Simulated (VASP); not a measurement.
Input of a VASP 6.6.1 run:

The input INCAR:

```
SYSTEM = CoO
  PREC = Accurate
  ENCUT = 600
  EDIFF = 1E-6
  ISMEAR = 0
  SIGMA = 0.1
  LREAL = .FALSE.
  LASPH = .TRUE.
  NELM = 200
  ALGO = Normal
  ISIF = 2
  LWAVE = .FALSE.
  LCHARG = .FALSE.
  ISPIN = 2
  MAGMOM = -2.06 2.07 -0.15 0.15
  LORBIT = 11
  LMAXMIX = 4
  GGA = CA
  NBANDS = 27
  GGA_COMPAT = .FALSE.
```

The input KPOINTS:

```
Automatic mesh
0
G
  6 6 6
  0 0 0
```

POSCAR

```
CoO
1.0
    1.5257011991      0.8808639980      4.8682920762
   -1.5257011991      0.8808639980      4.8682920762
    0.0000000000     -1.7617279960      4.8682920762
Co O
2 2
Direct
    1.0060747172      1.0060747172      1.0060747172
    0.4944928794      0.4944928794      0.4944928794
    0.3701310100      0.3701310100      0.3701310100
    0.8793007434      0.8793007434      0.8793007434
```

Potentials or basis: VASP PAW LDA potentials, release 64 (Co, O).

Command:

```console
$ cat potpaw_LDA.64/Co/POTCAR potpaw_LDA.64/O/POTCAR > POTCAR
$ mpirun -np 1 vasp_std > vasp.out
```

Task: What does it give for the site moments?

Result: Co -0.76, +1.69; O -0.02, +0.14 μB.

Task: What does it give for the pressure?

Result: -0.6 GPa.

Stress tensor (GPa, compression positive):
```
-0.62  0.00  0.00
 0.00 -0.62  0.00
 0.00  0.00 -0.45
```

Caveat: the k points lie up to 0.40 Å⁻¹ apart.

The LDA single point behind this (4 atoms in its input) took 3.6 min of wall time on one MPI rank of Intel Xeon Platinum 8375C (Ice Lake). The host was shared with other jobs, which can slow a run.
